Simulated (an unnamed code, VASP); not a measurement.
## CdSe in VASP and in the unnamed code

File INCAR:

```
PREC = Accurate ; ENCUT = 520
EDIFF = 1E-7 ; ISMEAR = -1
SIGMA = 0.05 ; LREAL = False
LASPH = True ; NELM = 60
ALGO = Normal ; ISIF = 2
LWAVE = False ; LCHARG = False
GGA = CA ; NBANDS = 26
```

Contents of KPOINTS:

```
regular mesh
0
Gamma
  7 7 4
```

The input POSCAR:

```
CdSe
1.0
    4.3000000000      0.0000000000      0.0000000000
   -2.1500000000      3.7239092363      0.0000000000
    0.0000000000      0.0000000000      7.0200000000
Cd Se
2 2
Direct
    0.6666666667      0.3333333333      0.5000000000
    0.3333333333      0.6666666667      0.0000000000
    0.6666666667      0.3333333333      0.8850000000
    0.3333333333      0.6666666667      0.3850000000
```

The input input.yaml:

```yaml
crystal:
  lattice:
    - [4.3, 0.0, 0.0]
    - [-2.15, 3.7239092363, 0.0]
    - [0.0, 0.0, 7.02]
  atoms:
    - { symbol: Cd, position: [0.6666666667, 0.3333333333, 0.5] }
    - { symbol: Cd, position: [0.3333333333, 0.6666666667, 0.0] }
    - { symbol: Se, position: [0.6666666667, 0.3333333333, 0.885] }
    - { symbol: Se, position: [0.3333333333, 0.6666666667, 0.385] }
kpoints:
  mp_grid: { grid: [7, 7, 4] }
  band_path:
    path:
      - [0.0, 0.0, 0.0]
      - [0.5, 0.0, 0.0]
      - [0.3333333333, 0.3333333333, 0.0]
      - [0.0, 0.0, 0.0]
      - [0.0, 0.0, 0.5]
      - [0.5, 0.0, 0.5]
      - [0.3333333333, 0.3333333333, 0.5]
      - [0.0, 0.0, 0.5]
    npoints: 12
scf:
  occupations: { method: fermi_dirac, width: 0.05 }
hamiltonian:
  xc: lda
  pseudopotentials: { kind: all_electron, lapw: { basis_error: 0.002 } }
output:
  forces: true
  stress: true
  eigenvalues: true
```

Alike in both runs: functional LDA; k mesh 7 × 7 × 4; occupations fermi-dirac, width 0.05 eV; no spin polarisation.

```csv
,VASP,unnamed code
version,VASP 6.6.1,unnamed code
potentials or method,"VASP PAW LDA potentials, release 64 (Cd, Se), cutoff 520 eV","all-electron LAPW, scalar-relativistic"
task,single point,band structure
```

VASP gave:

- gap on the k mesh at the Fermi level (eV): 0.46
- least direct gap on the mesh (eV): 0.46
- pressure (GPa): -1.4
- traceless stress, the component that is largest in VASP (GPa): -1.13
- rms of the force components (eV/Å): 0.153

Task: Estimate the unnamed code's values.

Result: gap on the k mesh at the Fermi level (eV): 0.43; least direct gap on the mesh (eV): 0.43; pressure (GPa): -1.8; traceless stress, the component that is largest in VASP (GPa): -1.06; rms of the force components (eV/Å): 0.147.

LDA's correlation is that of Perdew and Zunger in VASP and of Perdew and Wang (1992) in the unnamed code. Atom by atom the forces differ by 0.007 eV/Å (rms over components). The unnamed code ran all-electron here, and VASP with PAW potentials.

Run times:

|  | VASP | unnamed code |
| --- | --- | --- |
| wall time | not given | 50 s |
| run on | 1 core | 2 threads |
| processor | Intel Xeon Platinum 8488C (Sapphire Rapids) | Arm Neoverse V2 |
| launch command | `mpirun -np 1 vasp_std > vasp.out` | `dft run input.yaml --threads 2 --pin off --max-ram 6144MiB --backend cpu --events-out ev --progress --plain --runs-dir out` |

Each time is that of a single run on a host shared with other jobs, which can slow it. A time includes anything else that the run computed. The unnamed code was a development build.
